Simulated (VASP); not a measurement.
# Cu (Fm-3m) in VASP: notebook

The runs below take Cu through single point, relaxation of cell and atoms, with LDA.

All numbers are computed with VASP 6.6.1; they aren't measurements. Logs are shortened: lines on timing, memory, paths and dates and some standing lists are left out, and cuts for length are marked.

### Step 1. The cell of the first run

The structure is cubic, space group Fm-3m (No. 225). The conventional cell has a = 3.478 Å, b = 3.478 Å, c = 3.478 Å, α = 90.00°, β = 90.00°, γ = 90.00°. Within 3.2 Å of Cu (site symmetry m-3m) lie 12 Cu at 2.46 Å.

### Step 2. Single point, LDA

Input file INCAR:

```
PREC = Accurate ; ENCUT = 600
EDIFF = 1E-6 ; ISMEAR = 0
SIGMA = 0.1 ; LREAL = False
LASPH = True ; NELM = 120
ALGO = Normal ; ISIF = 2
LWAVE = False ; LCHARG = False
GGA = CA ; NBANDS = 12
GGA_COMPAT = False
```

Input file KPOINTS:

```
Automatic mesh
0
Gamma
  10 10 10
```

Input file POSCAR:

```
Cu
1.0
    0.0000000000      1.7390781032      1.7390781032
    1.7390781032      0.0000000000      1.7390781032
    1.7390781032      1.7390781032      0.0000000000
Cu
1
Direct
    0.0000000000      0.0000000000      0.0000000000
```

Potentials or basis: VASP PAW LDA potentials, release 64 (Cu).

Started as:

```console
> cat potpaw_LDA.64/Cu/POTCAR > POTCAR
> mpirun -np 1 vasp_std > vasp.out
```

OUTCAR:

```text
PREC = Accurate
   ENCUT = 600
   EDIFF = 1E-6
   ISMEAR = 0
   LREAL = False
   LASPH = True
   NELM = 120
   ISIF = 2
   GGA = CA

 ion  position               nearest neighbor table
   1  0.000  0.000  0.000-

  LATTYP: Found a face centered cubic cell.
 ALAT       =     3.4781562064

  Lattice vectors:

 A1 = (   0.0000000000,   1.7390781032,   1.7390781032)
 A2 = (   1.7390781032,   0.0000000000,   1.7390781032)
 A3 = (   1.7390781032,   1.7390781032,   0.0000000000)

Analysis of symmetry for initial positions (statically):
=====================================================================
 Subroutine PRICEL returns:
 Original cell was already a primitive cell.

 Routine SETGRP: Setting up the symmetry group for a
 face centered cubic supercell.

 Subroutine GETGRP returns: Found 48 space group operations
 (whereof 48 operations were pure point group operations)
 out of a pool of 48 trial point group operations.

The static configuration has the point symmetry O_h .

Analysis of symmetry for dynamics (positions and initial velocities):
=====================================================================
 Subroutine PRICEL returns:
 Original cell was already a primitive cell.

 Routine SETGRP: Setting up the symmetry group for a
 face centered cubic supercell.

 Subroutine GETGRP returns: Found 48 space group operations
 (whereof 48 operations were pure point group operations)
 out of a pool of 48 trial point group operations.

The dynamic configuration has the point symmetry O_h .

 Subroutine INISYM returns: Found 48 space group operations
 (whereof 48 operations are pure point group operations),
 and found     1 'primitive' translations

----------------------------------------------------------------------------------------

                                     Primitive cell

  volume of cell :      10.5193

  direct lattice vectors                    reciprocal lattice vectors
     0.000000000  1.739078103  1.739078103    -0.287508651  0.287508651  0.287508651
     1.739078103  0.000000000  1.739078103     0.287508651 -0.287508651  0.287508651
     1.739078103  1.739078103  0.000000000     0.287508651  0.287508651 -0.287508651

  length of vectors
     2.459427840  2.459427840  2.459427840     0.497979592  0.497979592  0.497979592

  position of ions in fractional coordinates (direct lattice)
     0.000000000  0.000000000  0.000000000

  ion indices of the primitive-cell ions
   primitive index   ion index
                 1           1

----------------------------------------------------------------------------------------

 KPOINTS: Automatic mesh

Automatic generation of k-mesh.
 Grid dimensions read from file:
 generate k-points for:   10   10   10

 Generating k-lattice:

  Cartesian coordinates                     Fractional coordinates (reciprocal lattice)
    -0.028750865  0.028750865  0.028750865     0.100000000  0.000000000  0.000000000
     0.028750865 -0.028750865  0.028750865     0.000000000  0.100000000  0.000000000
     0.028750865  0.028750865 -0.028750865     0.000000000  0.000000000  0.100000000

  Length of vectors
     0.049797959  0.049797959  0.049797959

  Shift w.r.t. Gamma in fractional coordinates (k-lattice)
     0.000000000  0.000000000  0.000000000

 Subroutine IBZKPT returns following result:
 ===========================================

 Found     47 irreducible k-points:

 Following reciprocal coordinates:
            Coordinates               Weight
  0.000000  0.000000  0.000000      1.000000
  0.100000  0.000000  0.000000      8.000000
  0.200000  0.000000  0.000000      8.000000
  0.300000  0.000000  0.000000      8.000000
  0.400000  0.000000  0.000000      8.000000
  0.500000  0.000000  0.000000      4.000000
[... 16 lines left out ...]
  0.300000  0.300000  0.000000      6.000000
  0.400000  0.300000  0.000000     24.000000
 [... further k-points ...]
   k-points           NKPTS =     47   k-points in BZ     NKDIM =     47   number of bands    NBANDS=     12
   number of dos      NEDOS =    301   number of ions     NIONS =      1
   total plane-waves  NPLWV =   8000
   dimension x,y,z NGX =    20 NGY =   20 NGZ =   20
   dimension x,y,z NGXF=    40 NGYF=   40 NGZF=   40
   ions per type =               1
   NGX,Y,Z   is equivalent  to a cutoff of  13.52, 13.52, 13.52 a.u.
   NGXF,Y,Z  is equivalent  to a cutoff of  27.04, 27.04, 27.04 a.u.
 SYSTEM =  unknown system
   PREC   = accura    normal or accurate (medium, high low for compatibility)
   ISTART =      0    job   : 0-new  1-cont  2-samecut
   ICHARG =      2    charge: 1-file 2-atom 10-const
   ISPIN  =      1    spin polarized calculation?
   LNONCOLLINEAR =      F non collinear calculations
   LSORBIT =      F    spin-orbit coupling
   LASPH  =      T    aspherical Exc in radial PAW
   ENCUT  =  600.0 eV  44.10 Ry    6.64 a.u.   4.91  4.91  4.91*2*pi/ulx,y,z
   NELM   =    120;   NELMIN=  2; NELMDL= -5     # of ELM steps
   EDIFF  = 0.1E-05   stopping-criterion for ELM
   LREAL  =      F    real-space projection
   EDIFFG = 0.1E-04   stopping-criterion for IOM
   NSW    =      0    number of steps for IOM
   IBRION =     -1    ionic relax: 0-MD 1-quasi-New 2-CG
   NFREE  =      0    steps in history (QN), initial steepest desc. (CG)
   ISIF   =      2    stress and relaxation
   ISYM   =      2    0-nonsym 1-usesym 2-fastsym
   POTIM  = 0.5000    time-step for ionic-motion
   TEBEG  =    0.0;   TEEND  =   0.0 temperature during run
   PSTRESS=    0.0 pullay stress
   NELECT =      11.0000    total number of electrons
   NUPDOWN=      -1.0000    fix difference up-down
   EMIN   =  10.00;   EMAX   =-10.00  energy-range for DOS
   EFERMI =   0.00;   METHOD = LEGACY
   ISMEAR =     0;   SIGMA  =   0.10  broadening in eV -4-tet -1-fermi 0-gaus
   EFERMI_NEDOS =   21; number of points for ismear=-14 and -15
   IALGO  =     38    algorithm
   IMIX   =      4    mixing-type and parameters
     AMIX     =   0.40;   BMIX     =  1.00
     AMIX_MAG =   1.60;   BMIX_MAG =  1.00
  volume/ion in A,a.u.               =      10.52        70.99
  Fermi-wavevector in a.u.,A,eV,Ry     =   1.661664  3.140090 37.567434  2.761128
  Thomas-Fermi vector in A             =   2.748689
   LORBIT       =      0    0 simple, 1 ext, 2 COOP (PROOUT), +10 PAW based schemes
   GGA     = CA    functional components
   LHFCALC =     F    Hartree Fock is set to
   AEXX    =    0.0000 exact exchange contribution
   IVDW    =     0    specifies the selected vdW correction
   LEPSILON=     F    determine dielectric tensor
   LRPA    =     F    only Hartree local field effects (RPA)
 non-spin polarized calculation
 Gauss-broadening in eV      SIGMA  =   0.10
  energy-cutoff  :      600.00
  volume of cell :       10.52
 maximum number of plane-waves:       360
   NGX =  9   NGY =  9   NGZ =  9

 number of electron      10.9999987 magnetization

 Free energy of the ion-electron system (eV)
  ---------------------------------------------------
  ext. energy  EPLUGINS =         0.00000000
  ---------------------------------------------------
  free energy    TOTEN  =        -4.68338926 eV

  energy without entropy =       -4.67984032  energy(sigma->0) =       -4.68161479

 E-fermi :   8.7556     XC(G=0): -13.7948

 val. band max:        8.6968869397   @ k =  -0.2000   0.3000   0.1000
 cond. band min:       9.0360078334   @ k =   0.5000   0.3000   0.1000
 fundamental gap:      0.3391208937
 Fermi energy:         8.7555522502

 k-point     1 :       0.0000    0.0000    0.0000
  band No.  band energies     occupation
      1      -1.3832      2.00000
      2       5.4166      2.00000
      3       5.4166      2.00000
      4       5.4166      2.00000
      5       6.4187      2.00000
      6       6.4187      2.00000
      7      32.4675      0.00000
      8      35.8762      0.00000
      9      35.8762      0.00000
     10      35.8762      0.00000
     11      38.5461      0.00000
     12      38.5461      0.00000

 k-point     2 :       0.1000    0.0000    0.0000
  band No.  band energies     occupation
      1      -0.9896      2.00000
      2       5.3271      2.00000
      3       5.4934      2.00000
      4       5.4934      2.00000
      5       6.3904      2.00000
      6       6.3904      2.00000
      7      30.2473      0.00000
      8      33.5350      0.00000
      9      34.9787      0.00000
     10      34.9787      0.00000
     11      39.9069      0.00000
     12      39.9069      0.00000

 k-point     3 :       0.2000    0.0000    0.0000
  band No.  band energies     occupation
      1       0.1335      2.00000
      2       5.1481      2.00000
      3       5.6094      2.00000
      4       5.6094      2.00000
      5       6.4133      2.00000
      6       6.4133      2.00000
      7      24.9407      0.00000
      8      32.9039      0.00000
      9      33.8580      0.00000
     10      33.8580      0.00000
     11      40.3835      0.00000
     12      40.4265      0.00000
[... 286 lines left out ...]
 k-point    23 :       0.3000    0.3000    0.0000
  band No.  band energies     occupation
      1       2.4710      2.00000
      2       4.2997      2.00000
      3       6.0842      2.00000
      4       6.4987      2.00000
      5       6.4987      2.00000
      6       6.8484      2.00000
      7      25.5261      0.00000
      8      25.7554      0.00000
      9      25.7554      0.00000
     10      28.5676      0.00000
     11      32.2282      0.00000
     12      50.1864      0.00000

 k-point    24 :       0.4000    0.3000    0.0000
  band No.  band energies     occupation
      1       3.1835      2.00000
      2       4.1388      2.00000
      3       6.0472      2.00000
      4       6.5742      2.00000
      5       7.0599      2.00000
      6       7.7261      2.00000
      7      21.8966      0.00000
      8      22.9061      0.00000
      9      24.8684      0.00000
     10      29.3075      0.00000
     11      33.5860      0.00000
     12      48.8209      0.00000

 [... further k-points ...]

------------------------ aborting loop because EDIFF is reached ----------------------------------------

  FORCE on cell =-STRESS in cart. coord.  units (eV):
  Direction    XX          YY          ZZ          XY          YZ          ZX
  --------------------------------------------------------------------------------------
  -------------------------------------------------------------------------------------
  Total        0.5224719      0.5224719      0.5224719     -0.0000000      0.0000000      0.0000000
  in kB       79.5767672     79.5767672     79.5767672     -0.0000000      0.0000000      0.0000000
  external PRESSURE =      79.5767672 kB  Pullay stress =       0.0000000 kB

 VOLUME and BASIS-vectors are now :
 -----------------------------------------------------------------------------
  energy-cutoff  :      600.00
  volume of cell :       10.52
      direct lattice vectors                 reciprocal lattice vectors
     0.000000000  1.739078103  1.739078103    -0.287508651  0.287508651  0.287508651
     1.739078103  0.000000000  1.739078103     0.287508651 -0.287508651  0.287508651
     1.739078103  1.739078103  0.000000000     0.287508651  0.287508651 -0.287508651

 POSITION                                       TOTAL-FORCE (eV/Angst)
 -----------------------------------------------------------------------------------
      0.00000      0.00000      0.00000        -0.000000     -0.000000     -0.000000
 -----------------------------------------------------------------------------------
    total drift:                                0.000000      0.000000      0.000000

  FREE ENERGIE OF THE ION-ELECTRON SYSTEM (eV)
  ---------------------------------------------------
  free  energy   TOTEN  =        -4.6833892610 eV

  energy  without entropy=       -4.6798403167  energy(sigma->0) =       -4.68161479
```

Wall time 6.8 s (1 thread of Intel Xeon 8481C, shared host); peak memory 0.12 GiB.

Results:

```
Free energy            : -4.6834 eV
Pressure               : 8.0 GPa
Band gap on the k mesh : zero (an odd number of electrons rules out a gap without spin polarisation)
```

Levels at points of the mesh, in eV from the Fermi level:
```csv
k point,band 2,band 3,band 4,band 5,band 6,band 7,band 8,band 9,band 10,band 11
"(0.00, 0.00, 0.00)",-3.34,-3.34,-3.34,-2.34,-2.34,23.71,27.12,27.12,27.12,29.79
"(0.50, 0.00, 0.00)",-3.38,-3.38,-1.66,-1.66,-1.20,4.47,22.18,23.89,23.89,26.92
"(0.50, 0.50, 0.00)",-5.00,-1.67,-1.49,-1.49,1.53,8.09,14.05,14.05,19.00,22.39
```

Caveat: the cell stands under pressure.

### Step 3. Single point, LDA

Input file INCAR:

```
PREC = Accurate ; ENCUT = 600
EDIFF = 1E-6 ; ISMEAR = 0
SIGMA = 0.1 ; LREAL = F
LASPH = T ; NELM = 120
ALGO = Normal ; ISIF = 2
LWAVE = F ; LCHARG = F
GGA = CA ; NBANDS = 12
GGA_COMPAT = F
```

Input file KPOINTS:

```
Automatic mesh
0
Gamma
  20 20 20
```

Input file POSCAR:

```
Cu
1.0
    0.0000000000      1.7385203325      1.7385203325
    1.7385203325      0.0000000000      1.7385203325
    1.7385203325      1.7385203325      0.0000000000
Cu
1
Direct
    0.0000000000      0.0000000000      0.0000000000
```

Potentials or basis: VASP PAW LDA potentials, release 64 (Cu).

Started as:

```console
> cat potpaw_LDA.64/Cu/POTCAR > POTCAR
> mpirun -np 1 vasp_std > vasp.out
```

Run time: 26 s. Hardware: 1 thread of Intel Xeon 8481C, shared host; peak memory 0.15 GiB.

Results (log left out):

| Quantity | Value |
| --- | --- |
| Free energy | -4.6985 eV |
| Pressure | 8.2 GPa |
| Band gap on the k mesh | zero (an odd number of electrons rules out a gap without spin polarisation) |

Levels at points of the mesh, in eV from the Fermi level:
```
           k point  band 4  band 5  band 6  band 7  band 8  band 9
(0.00, 0.00, 0.00)   -3.44   -2.44   -2.44   23.61   27.02   27.02
(0.50, 0.00, 0.00)   -1.76   -1.76   -1.32    4.37   22.07   23.80
(0.50, 0.50, 0.00)   -1.59   -1.59    1.42    7.99   13.95   13.95
```

Caveat: the cell stands under pressure.

(Part 1 of 2 ends here.)

The gap in the log of VASP goes by the Fermi energy; the results here count the filled bands.